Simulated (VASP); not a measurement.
# Zn in VASP: further runs

Zn is run at these levels: PBE; tasks: single point.

Program: VASP 6.6.1. These are calculated values, not measurements. Logs are shortened: lines on timing, memory, paths and dates and some standing lists are left out, and cuts for length are marked.

### Step 1. The cell of the first run

The cell holds a slab with vacuum, 1 atom: a = 2.555 Å, b = 2.555 Å, c = 16.000 Å, α = 90.00°, β = 90.00°, γ = 120.00°.

### Step 2. Single point, PBE

File INCAR:

```
SYSTEM = Zn
PREC = Accurate ; ENCUT = 400
EDIFF = 1E-6 ; ISMEAR = -1
SIGMA = 0.03 ; LREAL = .FALSE.
LASPH = .TRUE. ; NELM = 120
ALGO = Normal ; ISIF = 2
LWAVE = .FALSE. ; LCHARG = .FALSE.
LDIPOL = .TRUE. ; IDIPOL = 3
DIPOL = 0.5 0.5 0.500 ; GGA = PE
EFIELD = -0.2 ; NBANDS = 12
GGA_COMPAT = .FALSE. ; NELMDL = -8
```

File KPOINTS:

```
Automatic mesh
0
G
  15 15 1
  0 0 0
```

File POSCAR:

```
Zn
1.0
    2.5548326712      0.0000000000      0.0000000000
   -1.2774163356      2.2125499957      0.0000000000
    0.0000000000      0.0000000000     16.0000000000
Zn
1
Direct
    0.0000000000      0.0000000000      0.5000000000
```

Potentials or basis: VASP PAW PBE potentials, release 64 (Zn).

Launch:

```bash
$ cat potpaw_PBE.64/Zn/POTCAR > POTCAR
$ mpirun -np 1 vasp_std > vasp.out
```

OUTCAR:

```text
SYSTEM = Zn
   PREC = Accurate
   ENCUT = 400
   EDIFF = 1E-6
   ISMEAR = -1
   LREAL = .FALSE.
   LASPH = .TRUE.
   NELM = 120
   ISIF = 2
   GGA = PE
   NELMDL = -8

 ion  position               nearest neighbor table
   1  0.000  0.000  0.500-

  LATTYP: Found a hexagonal cell.
 ALAT       =     2.5548326712
 C/A-ratio  =     6.2626410647

  Lattice vectors:

 A1 = (   2.5548326712,   0.0000000000,   0.0000000000)
 A2 = (  -1.2774163356,   2.2125499957,   0.0000000000)
 A3 = (   0.0000000000,   0.0000000000,  16.0000000000)

Analysis of symmetry for initial positions (statically):
=====================================================================
 Subroutine PRICEL returns:
 Original cell was already a primitive cell.

 Routine SETGRP: Setting up the symmetry group for a
 hexagonal supercell.

 Subroutine GETGRP returns: Found 24 space group operations
 (whereof 24 operations were pure point group operations)
 out of a pool of 24 trial point group operations.

The static configuration has the point symmetry D_6h.

Analysis of symmetry for dynamics (positions and initial velocities):
=====================================================================
 An external electric field (EFIELD) may reduce the allowed symmetry operations
 Subroutine PRICEL returns:
 Original cell was already a primitive cell.

 Routine SETGRP: Setting up the symmetry group for a
 hexagonal supercell.

 Subroutine GETGRP returns: Found 12 space group operations
 (whereof 12 operations were pure point group operations)
 out of a pool of 24 trial point group operations.

The dynamic configuration has the point symmetry C_6v.

 Subroutine INISYM returns: Found 12 space group operations
 (whereof 12 operations are pure point group operations),
 and found     1 'primitive' translations

----------------------------------------------------------------------------------------

                                     Primitive cell

  volume of cell :      90.4431

  direct lattice vectors                    reciprocal lattice vectors
     2.554832671  0.000000000  0.000000000     0.391415067  0.225983594  0.000000000
    -1.277416336  2.212549996  0.000000000     0.000000000  0.451967188  0.000000000
     0.000000000  0.000000000 16.000000000     0.000000000  0.000000000  0.062500000

  length of vectors
     2.554832671  2.554832671 16.000000000     0.451967188  0.451967188  0.062500000

  position of ions in fractional coordinates (direct lattice)
[... 90 lines left out ...]
   EMIN   =  10.00;   EMAX   =-10.00  energy-range for DOS
   EFERMI =   0.00;   METHOD = LEGACY
   ISMEAR =    -1;   SIGMA  =   0.03  broadening in eV -4-tet -1-fermi 0-gaus
   EFERMI_NEDOS =   21; number of points for ismear=-14 and -15
   IALGO  =     38    algorithm
   IMIX   =      4    mixing-type and parameters
     AMIX     =   0.40;   BMIX     =  1.00
     AMIX_MAG =   1.60;   BMIX_MAG =  1.00
  volume/ion in A,a.u.               =      90.44       610.34
  Fermi-wavevector in a.u.,A,eV,Ry     =   0.834981  1.577886  9.485896  0.697194
  Thomas-Fermi vector in A             =   1.948463
   LORBIT       =      0    0 simple, 1 ext, 2 COOP (PROOUT), +10 PAW based schemes
   GGA     = PE    functional components
   LHFCALC =     F    Hartree Fock is set to
   AEXX    =    0.0000 exact exchange contribution
   IVDW    =     0    specifies the selected vdW correction
   LEPSILON=     F    determine dielectric tensor
   LRPA    =     F    only Hartree local field effects (RPA)
 non-spin polarized calculation
  energy-cutoff  :      400.00
  volume of cell :       90.44
 maximum number of plane-waves:      1666
 NGX is ok and might be reduce to    18
   NGX =  9   NGY =  9   NGZ = 53

 number of electron      11.9999993 magnetization

 dipolmoment           0.000000      0.000000     -0.021000 electrons x Angstroem

 Free energy of the ion-electron system (eV)
  ---------------------------------------------------
  ext. energy  EPLUGINS =         0.00000000
  ---------------------------------------------------
  free energy    TOTEN  =        -0.82209372 eV

  energy without entropy =       -0.82117574  energy(sigma->0) =       -0.82163473

 E-fermi :  -2.7921     XC(G=0):  -2.9276

 val. band max:       -3.2004174578   @ k =   0.1333   0.0000   0.0000
 cond. band min:      -2.7201599425   @ k =   0.1333   0.0667   0.0000
 fundamental gap:      0.4802575154
 Fermi energy:        -2.7920969327

 k-point     1 :       0.0000    0.0000    0.0000
  band No.  band energies     occupation
      1     -11.6217      2.00000
      2     -10.1382      2.00000
      3     -10.1382      2.00000
      4      -9.6000      2.00000
      5      -9.6000      2.00000
      6      -9.5313      2.00000
      7      -3.8694      2.00000
      8       0.1355      0.00000
      9       1.1931      0.00000
     10       1.6849      0.00000
     11       3.9117      0.00000
     12       4.0769      0.00000
[... 331 lines left out ...]
 k-point    24 :       0.4000    0.2000    0.0000
  band No.  band energies     occupation
      1     -10.5730      2.00000
      2     -10.3124      2.00000
      3      -9.9347      2.00000
      4      -9.7386      2.00000
      5      -9.6802      2.00000
      6      -2.0132      0.00000
      7      -0.5422      0.00000
      8       4.3157      0.00000
      9       5.0526      0.00000
     10       6.3178      0.00000
     11       8.6400      0.00000
     12       8.7574      0.00000

 [... further k-points ...]

------------------------ aborting loop because EDIFF is reached ----------------------------------------

 vacuum level on the upper side and lower side of the slab       (xc-potential included)         1.198        -1.304

  FORCE on cell =-STRESS in cart. coord.  units (eV):
  Direction    XX          YY          ZZ          XY          YZ          ZX
  --------------------------------------------------------------------------------------
  -------------------------------------------------------------------------------------
  Total        0.0009945      0.0009945     -0.0623162     -0.0000000      0.0000000      0.0000000
  in kB        0.0176179      0.0176179     -1.1039165     -0.0000000      0.0000000      0.0000000
  external PRESSURE =      -0.3562269 kB  Pullay stress =       0.0000000 kB

 VOLUME and BASIS-vectors are now :
 -----------------------------------------------------------------------------
  energy-cutoff  :      400.00
  volume of cell :       90.44
      direct lattice vectors                 reciprocal lattice vectors
     2.554832671  0.000000000  0.000000000     0.391415067  0.225983594  0.000000000
    -1.277416336  2.212549996  0.000000000     0.000000000  0.451967188  0.000000000
     0.000000000  0.000000000 16.000000000     0.000000000  0.000000000  0.062500000

 POSITION                                       TOTAL-FORCE (eV/Angst)
 -----------------------------------------------------------------------------------
      0.00000      0.00000      8.00000        -0.000000     -0.000000      0.000000
 -----------------------------------------------------------------------------------
    total drift:                               -0.000000     -0.000000      0.000000

  FREE ENERGIE OF THE ION-ELECTRON SYSTEM (eV)
  ---------------------------------------------------
  free  energy   TOTEN  =        -0.8220937236 eV

  energy  without entropy=       -0.8211757377  energy(sigma->0) =       -0.82163473

 vacuum level on the upper side and lower side of the slab         2.370        -0.099
```

stdout:

```text
POSCAR found type information on POSCAR Zn
 POSCAR found :  1 types and       1 ions
 scaLAPACK will be used
 LDA part: xc-table for (Slater+PW92), standard interpolation
 POSCAR, INCAR and KPOINTS ok, starting setup
 FFT: planning ... GRIDC
 FFT: planning ... GRID_SOFT
 FFT: planning ... GRID
 WAVECAR not read
 entering main loop
```

It took 17 s on 1 thread of Intel Xeon 6975P-C (Granite Rapids), shared host; peak memory 0.17 GiB.

What came out:

```
Free energy            : -0.8221 eV
Band gap on the k mesh : zero (band 6 reaches 0.13 eV, above the bottom of band 7 at -3.87 eV)
```

### Step 3. Single point, PBE (plane stretched by 1.03)

File INCAR:

```
PREC     = Accurate       # precision mode
ENCUT    = 400            # plane-wave cutoff, eV
EDIFF    = 1E-6           # SCF threshold, eV
ISMEAR   = -1             # smearing method
SIGMA    = 0.03           # smearing width, eV
LREAL    = False          # projectors in reciprocal space
LASPH    = True           # aspherical terms in the spheres
NELM     = 120            # most SCF steps
ALGO     = Normal         # electronic algorithm
ISIF     = 2              # what is computed and relaxed
LWAVE    = False          # write WAVECAR
LCHARG   = False          # write CHGCAR
LDIPOL   = True         
IDIPOL   = 3            
DIPOL    = 0.5 0.5 0.500
GGA      = PE             # functional
NBANDS   = 12             # bands
GGA_COMPAT= False        
NELMDL   = -8
```

File KPOINTS:

```
Automatic mesh
0
Gamma
  15 15 1
```

File POSCAR:

```
Zn
1.0
    2.6314776513      0.0000000000      0.0000000000
   -1.3157388257      2.2789264955      0.0000000000
    0.0000000000      0.0000000000     16.0000000000
Zn
1
Direct
    0.0000000000      0.0000000000      0.5000000000
```

Potentials or basis: VASP PAW PBE potentials, release 64 (Zn).

Launch:

```bash
$ cat potpaw_PBE.64/Zn/POTCAR > POTCAR
$ mpirun -np 1 vasp_std > vasp.out
```

Wall time 18 s (1 thread of Intel Xeon 6975P-C (Granite Rapids), shared host); peak memory 0.18 GiB.

The run converged. Its results:

```
Free energy            : -0.7997 eV
Band gap on the k mesh : zero (band 6 reaches -0.20 eV, above the bottom of band 7 at -3.74 eV)
```

Levels at points of the mesh, in eV from the Fermi level:
```csv
k point,band 4,band 5,band 6,band 7,band 8,band 9
"(0.00, 0.00, 0.00)",-6.94,-6.94,-6.73,-0.99,3.09,3.96
```

Caveat: the cell differs from its parent crystal (plane stretched by 1.03).

(Part 1 of 2 ends here.)
